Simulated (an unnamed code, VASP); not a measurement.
Given: the input of a run of VASP 6.6.1 on Hf2Pd2Se2Br2O3.

The input POSCAR:

```
Hf2Pd2Se2Br2O3
1.0
    5.7589900000      0.0000000000      0.0000000000
   -2.8794900000      4.9874300000      0.0000000000
    0.0000000000      0.0000000000      8.5254700000
Hf Pd Se Br O
2 2 2 2 3
Direct
    0.3333300000      0.6666700000      0.5420100000
    0.6666700000      0.3333300000      0.5420100000
    0.3333300000      0.6666700000      0.1288000000
    0.6666700000      0.3333300000      0.1288000000
    0.3333300000      0.6666700000      0.8557200000
    0.6666700000      0.3333300000      0.8557200000
    0.0000000000      0.0000000000      0.1389500000
    0.0000000000      0.0000000000      0.6538400000
    0.5000000000      0.0000000000      0.4296300000
    0.0000000000      0.5000000000      0.4296300000
    0.5000000000      0.5000000000      0.4296300000
```

File INCAR.step1:

```
SYSTEM = Hf2Pd2Se2Br2O3
PREC = Accurate
ENCUT = 520
EDIFF = 1E-5
ISMEAR = -1
SIGMA = 0.05
LREAL = .FALSE.
LASPH = .TRUE.
NELM = 80
ALGO = Normal
ISIF = 2
LWAVE = .TRUE.
LCHARG = .FALSE.
GGA = PE
NBANDS = 53
KPAR = 4
```

INCAR.step2

```
SYSTEM = Hf2Pd2Se2Br2O3
PREC = Accurate
ENCUT = 520
EDIFF = 1E-7
ISMEAR = -1
SIGMA = 0.05
LREAL = .FALSE.
LASPH = .TRUE.
NELM = 80
ALGO = Normal
ISIF = 2
LWAVE = .FALSE.
LCHARG = .FALSE.
GGA = PE
LHFCALC = .TRUE.
HFSCREEN = 0.2079
PRECFOCK = Fast
ISTART = 1
NBANDS = 53
KPAR = 4
```

Contents of KPOINTS:

```
regular mesh
0
G
  3 3 2
  0 0 0
```

Potentials or basis: VASP PAW PBE potentials, release 64 (Hf_pv, Pd, Se, Br, O).

Run with:

```console
$ cat potpaw_PBE.64/Hf_pv/POTCAR potpaw_PBE.64/Pd/POTCAR potpaw_PBE.64/Se/POTCAR potpaw_PBE.64/Br/POTCAR potpaw_PBE.64/O/POTCAR > POTCAR
$ cp INCAR.step1 INCAR
$ mpirun -np 4 vasp_std > vasp.out
$ cp INCAR.step2 INCAR
$ mpirun -np 4 vasp_std > vasp.out
```

Task: Translate it to the unnamed code. Potentials there: unnamed-code PAW.

Result: As run (the cutoff follows the program's own potentials):

File input.yaml:

```yaml
crystal:
  lattice:
    - [5.75899, 0.0, 0.0]
    - [-2.87949, 4.98743, 0.0]
    - [0.0, 0.0, 8.52547]
  atoms:
    - { symbol: Hf, position: [0.33333, 0.66667, 0.54201] }
    - { symbol: Hf, position: [0.66667, 0.33333, 0.54201] }
    - { symbol: Pd, position: [0.33333, 0.66667, 0.1288] }
    - { symbol: Pd, position: [0.66667, 0.33333, 0.1288] }
    - { symbol: Se, position: [0.33333, 0.66667, 0.85572] }
    - { symbol: Se, position: [0.66667, 0.33333, 0.85572] }
    - { symbol: Br, position: [0.0, 0.0, 0.13895] }
    - { symbol: Br, position: [0.0, 0.0, 0.65384] }
    - { symbol: O, position: [0.5, 0.0, 0.42963] }
    - { symbol: O, position: [0.0, 0.5, 0.42963] }
    - { symbol: O, position: [0.5, 0.5, 0.42963] }
hamiltonian:
  xc: hse06
  pseudopotentials: { kind: paw }
kpoints:
  mp_grid: { grid: [3, 3, 2] }
scf:
  occupations: { method: fermi_dirac, width: 0.05 }
output:
  forces: true
  stress: true
  eigenvalues: true
```

Potentials or basis: unnamed-code PAW.

Launch:

```bash
$ dft run input.yaml --threads 8 --pin off --max-ram 20480MiB --backend cpu --events-out ev --progress --plain --runs-dir out
```

Both were run:

|  | VASP | unnamed code | unnamed code less VASP |
| --- | --- | --- | --- |
| gap on the k mesh at the Fermi level (eV) | none | none | - |
| pressure (GPa) | -2.9 | -2.1 | +0.79 |
| traceless stress, the component that is largest in VASP (GPa) | -0.68 | -0.67 | +0.020 |
| rms of the force components (eV/Å) | 0.319 | 0.237 | -0.0814 |

Atom by atom the forces differ by 0.095 eV/Å (rms over components). A gap of «none» marks a metal or a gap that the smearing closes. VASP's potentials hold 84 valence electrons a cell and the unnamed code's 152, so a difference there can come from the potentials and not from the codes.

The k mesh is coarse, so the values compare programs but aren't converged. Neither program's run includes spin-orbit coupling.

Time and hardware:

|  | VASP | unnamed code |
| --- | --- | --- |
| wall time | not given | 46 s |
| run on | 4 cores (one MPI rank each) | 8 threads |
| processor | AMD EPYC 7R43 (Zen 3) | Intel Xeon at 2.8 GHz (Skylake/Cascade Lake) |
| launch command | `mpirun -np 4 vasp_std > vasp.out` | `dft run input.yaml --threads 8 --pin off --max-ram 20480MiB --backend cpu --events-out ev --progress --plain --runs-dir out` |

Each time is that of a single run on a host shared with other jobs, which can slow it. A run may also have computed things that aren't shown. The unnamed code was a development build. These times show the scale of the cost.
